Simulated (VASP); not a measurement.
# HgTe (Cmcm) in VASP: single point with LDA

Aim: the single point of HgTe with LDA.

All numbers are computed with VASP 6.6.1; they aren't measurements. Logs are shortened: lines on timing, memory, paths and dates and some standing lists are left out, and cuts for length are marked.

### 1 The cell of the first run

It takes space group Cmcm (No. 63, orthorhombic). Conventional cell: a = 5.985 Å, b = 6.934 Å, c = 5.798 Å, α = 90.00°, β = 90.00°, γ = 90.00°. Within 4.0 Å of Hg (site symmetry m2m) lie 6 Te at 3.02 to 3.87 Å and 2 Hg at 3.63 Å. Te (site symmetry m2m) has 6 Hg at 3.02 to 3.87 Å within 4.0 Å.

### 2 Single point, LDA

INCAR

```
PREC = Accurate ; ENCUT = 500
EDIFF = 1E-6 ; ISMEAR = -1
SIGMA = 0.1 ; LREAL = False
LASPH = True ; NELM = 120
ALGO = Normal ; ISIF = 2
LWAVE = False ; LCHARG = False
NBANDS = 26 ; GGA_COMPAT = False
```

KPOINTS

```
regular mesh
0
Gamma
  4 4 4
```

POSCAR

```
HgTe
1.0
    2.9925180000     -3.4669290000      0.0000000000
    2.9925180000      3.4669290000      0.0000000000
    0.0000000000      0.0000000000      5.7981570000
Hg Te
2 2
Direct
    0.3430500000      0.6569500000      0.7500000000
    0.6569500000      0.3430500000      0.2500000000
    0.7848090000      0.2151910000      0.7500000000
    0.2151910000      0.7848090000      0.2500000000
```

Potentials or basis: VASP PAW LDA potentials, release 64 (Hg, Te).

The run is started by

```console
$ cat potpaw_LDA.64/Hg/POTCAR potpaw_LDA.64/Te/POTCAR > POTCAR
$ mpirun -np 1 vasp_std > vasp.out
```

OUTCAR:

```text
PREC = Accurate
   ENCUT = 500
   EDIFF = 1E-6
   ISMEAR = -1
   LREAL = False
   LASPH = True
   NELM = 120
   ISIF = 2

 ion  position               nearest neighbor table
   1  0.343  0.657  0.750-   3 3.02   3 3.02   4 3.03   4 3.03   3 3.06   2 3.63   2 3.63
   2  0.657  0.343  0.250-   4 3.02   4 3.02   3 3.03   3 3.03   4 3.06   1 3.63   1 3.63
   3  0.785  0.215  0.750-   1 3.02   1 3.02   2 3.03   2 3.03   1 3.06
   4  0.215  0.785  0.250-   2 3.02   2 3.02   1 3.03   1 3.03   2 3.06

  LATTYP: Found a base centered orthorhombic cell.
 ALAT       =     5.9850360000
 B/A-ratio  =     1.1585323798
 C/A-ratio  =     0.9687756264

  Lattice vectors:

 A1 = (   2.9925180000,  -3.4669290000,   0.0000000000)
 A2 = (   2.9925180000,   3.4669290000,   0.0000000000)
 A3 = (   0.0000000000,   0.0000000000,   5.7981570000)

Analysis of symmetry for initial positions (statically):
=====================================================================
 Subroutine PRICEL returns:
 Original cell was already a primitive cell.

 Routine SETGRP: Setting up the symmetry group for a
 base centered orthorhombic supercell.

 Subroutine GETGRP returns: Found  8 space group operations
 (whereof  4 operations were pure point group operations)
 out of a pool of  8 trial point group operations.

The static configuration has the point symmetry C_2h.
 The point group associated with its full space group is D_2h.

Analysis of symmetry for dynamics (positions and initial velocities):
=====================================================================
 Subroutine PRICEL returns:
 Original cell was already a primitive cell.

 Routine SETGRP: Setting up the symmetry group for a
 base centered orthorhombic supercell.

 Subroutine GETGRP returns: Found  8 space group operations
 (whereof  4 operations were pure point group operations)
 out of a pool of  8 trial point group operations.

The dynamic configuration has the point symmetry C_2h.
 The point group associated with its full space group is D_2h.

 Subroutine INISYM returns: Found  8 space group operations
 (whereof  4 operations are pure point group operations),
 and found     1 'primitive' translations

----------------------------------------------------------------------------------------

                                     Primitive cell

  volume of cell :     120.3100

  direct lattice vectors                    reciprocal lattice vectors
     2.992518000 -3.466929000  0.000000000     0.167083373 -0.144219856  0.000000000
     2.992518000  3.466929000  0.000000000     0.167083373  0.144219856  0.000000000
[... 88 lines left out ...]
   NSW    =      0    number of steps for IOM
   IBRION =     -1    ionic relax: 0-MD 1-quasi-New 2-CG
   NFREE  =      0    steps in history (QN), initial steepest desc. (CG)
   ISIF   =      2    stress and relaxation
   ISYM   =      2    0-nonsym 1-usesym 2-fastsym
   POTIM  = 0.5000    time-step for ionic-motion
   TEBEG  =    0.0;   TEEND  =   0.0 temperature during run
   PSTRESS=    0.0 pullay stress
   NELECT =      36.0000    total number of electrons
   NUPDOWN=      -1.0000    fix difference up-down
   EMIN   =  10.00;   EMAX   =-10.00  energy-range for DOS
   EFERMI =   0.00;   METHOD = LEGACY
   ISMEAR =    -1;   SIGMA  =   0.10  broadening in eV -4-tet -1-fermi 0-gaus
   EFERMI_NEDOS =   21; number of points for ismear=-14 and -15
   IALGO  =     38    algorithm
   IMIX   =      4    mixing-type and parameters
     AMIX     =   0.40;   BMIX     =  1.00
     AMIX_MAG =   1.60;   BMIX_MAG =  1.00
  volume/ion in A,a.u.               =      30.08       202.97
  Fermi-wavevector in a.u.,A,eV,Ry     =   1.094986  2.069223 16.313299  1.198994
  Thomas-Fermi vector in A             =   2.231301
   LORBIT       =      0    0 simple, 1 ext, 2 COOP (PROOUT), +10 PAW based schemes
   GGA     = CA    functional components
   LHFCALC =     F    Hartree Fock is set to
   AEXX    =    0.0000 exact exchange contribution
   IVDW    =     0    specifies the selected vdW correction
   LEPSILON=     F    determine dielectric tensor
   LRPA    =     F    only Hartree local field effects (RPA)
 non-spin polarized calculation
  energy-cutoff  :      500.00
  volume of cell :      120.31
 maximum number of plane-waves:      3079
 NGX is ok and might be reduce to    36

 number of electron      35.9999993 magnetization

 Free energy of the ion-electron system (eV)
  ---------------------------------------------------
  ext. energy  EPLUGINS =         0.00000000
  ---------------------------------------------------
  free energy    TOTEN  =        -9.49972824 eV

  energy without entropy =       -9.44169991  energy(sigma->0) =       -9.47071407

 E-fermi :   3.6899     XC(G=0):  -9.8584

 val. band max:        3.6107304300   @ k =   0.2500   0.0000   0.2500
 cond. band min:       3.7171086399   @ k =   0.5000   0.2500   0.0000
 fundamental gap:      0.1063782100
 Fermi energy:         3.6898678774

 k-point     1 :       0.0000    0.0000    0.0000
  band No.  band energies     occupation
      1      -8.1683      2.00000
      2      -7.0702      2.00000
      3      -3.1405      2.00000
      4      -3.0460      2.00000
      5      -3.0150      2.00000
      6      -2.9624      2.00000
[... 598 lines left out ...]
     25      10.8347      0.00000
     26      10.8347      0.00000

------------------------ aborting loop because EDIFF is reached ----------------------------------------

  FORCE on cell =-STRESS in cart. coord.  units (eV):
  Direction    XX          YY          ZZ          XY          YZ          ZX
  --------------------------------------------------------------------------------------
  -------------------------------------------------------------------------------------
  Total       -3.6452572     -2.6488495     -3.9788694      0.0000000      0.0000000      0.0000000
  in kB      -48.5441694    -35.2749310    -52.9869078      0.0000000      0.0000000      0.0000000
  external PRESSURE =     -45.6020027 kB  Pullay stress =       0.0000000 kB

 VOLUME and BASIS-vectors are now :
 -----------------------------------------------------------------------------
  energy-cutoff  :      500.00
  volume of cell :      120.31
      direct lattice vectors                 reciprocal lattice vectors
     2.992518000 -3.466929000  0.000000000     0.167083373 -0.144219856  0.000000000
     2.992518000  3.466929000  0.000000000     0.167083373  0.144219856  0.000000000
     0.000000000  0.000000000  5.798157000     0.000000000  0.000000000  0.172468596

 POSITION                                       TOTAL-FORCE (eV/Angst)
 -----------------------------------------------------------------------------------
      2.99252      1.08827      4.34862         0.000000     -0.017325      0.000000
      2.99252     -1.08827      1.44954         0.000000      0.017325      0.000000
      2.99252     -1.97483      4.34862         0.000000      0.209244      0.000000
      2.99252      1.97483      1.44954         0.000000     -0.209244     -0.000000
 -----------------------------------------------------------------------------------
    total drift:                               -0.000000      0.000000     -0.000000

  FREE ENERGIE OF THE ION-ELECTRON SYSTEM (eV)
  ---------------------------------------------------
  free  energy   TOTEN  =        -9.4997282400 eV

  energy  without entropy=       -9.4416999088  energy(sigma->0) =       -9.47071407
```

OSZICAR:

```text
N       E                     dE             d eps       ncg     rms          rms(c)
DAV:   1     0.229926999112E+03    0.22993E+03   -0.15669E+04  1092   0.118E+03
DAV:   2     0.187678412800E+01   -0.22805E+03   -0.21854E+03  1152   0.282E+02
DAV:   3    -0.976229358780E+01   -0.11639E+02   -0.11421E+02  1302   0.637E+01
DAV:   4    -0.991380372330E+01   -0.15151E+00   -0.15125E+00  1366   0.626E+00
DAV:   5    -0.991562530659E+01   -0.18216E-02   -0.18216E-02  1238   0.690E-01    0.930E+00
DAV:   6    -0.951874735383E+01    0.39688E+00   -0.95038E-01  1160   0.967E+00    0.731E+00
DAV:   7    -0.950528828168E+01    0.13459E-01   -0.20647E-01  1186   0.234E+00    0.266E+00
DAV:   8    -0.950028229962E+01    0.50060E-02   -0.23282E-02  1150   0.141E+00    0.475E-01
DAV:   9    -0.949974738822E+01    0.53491E-03   -0.30668E-03  1204   0.501E-01    0.783E-02
DAV:  10    -0.949972568016E+01    0.21708E-04   -0.20294E-04  1160   0.138E-01    0.470E-02
DAV:  11    -0.949973686734E+01   -0.11187E-04   -0.92267E-05  1206   0.742E-02    0.394E-02
DAV:  12    -0.949972795346E+01    0.89139E-05   -0.36473E-05  1138   0.565E-02    0.186E-02
DAV:  13    -0.949972823999E+01   -0.28653E-06   -0.27917E-06  1044   0.779E-03
   1 F= -.94997282E+01 E0= -.94707141E+01  d E =-.580283E-01
```

Wall time 38 s (1 thread of Intel Xeon 8481C, shared host); peak memory 0.21 GiB.

What came out:

- Free energy: -9.4997 eV
- Pressure: -4.6 GPa
- Largest force: 0.209 eV/Å
- Band gap on the k mesh: zero (bands 18 and 19 overlap by 2.06 eV)

Forces on the atoms (eV/Å):
```
Hg   0.000 -0.017  0.000
Hg   0.000  0.017  0.000
Te   0.000  0.209  0.000
Te   0.000 -0.209  0.000
```

Levels at points of the mesh, in eV from the Fermi level:
```
           k point  band 16  band 17  band 18  band 19  band 20  band 21
(0.00, 0.00, 0.00)    -2.50    -1.00    -0.50    -0.38    -0.10     4.07
(0.50, 0.00, 0.00)    -1.90    -0.83    -0.52     1.39     2.43     2.88
(0.50, 0.50, 0.00)    -1.98    -1.81    -1.76    -1.72    -1.41     3.23
(0.00, 0.00, 0.50)    -1.80    -1.23    -1.23     1.40     1.40     4.74
(0.50, 0.00, 0.50)    -0.88     0.23     0.23     1.88     1.88     3.73
(0.50, 0.50, 0.50)    -3.10    -2.92    -2.92     2.04     2.04     5.50
```

Caveat: the cell stands under tension; spin-orbit coupling is left out, which moves the levels of the heavy elements.

The gap in the log of VASP goes by the Fermi energy; the results here count the filled bands.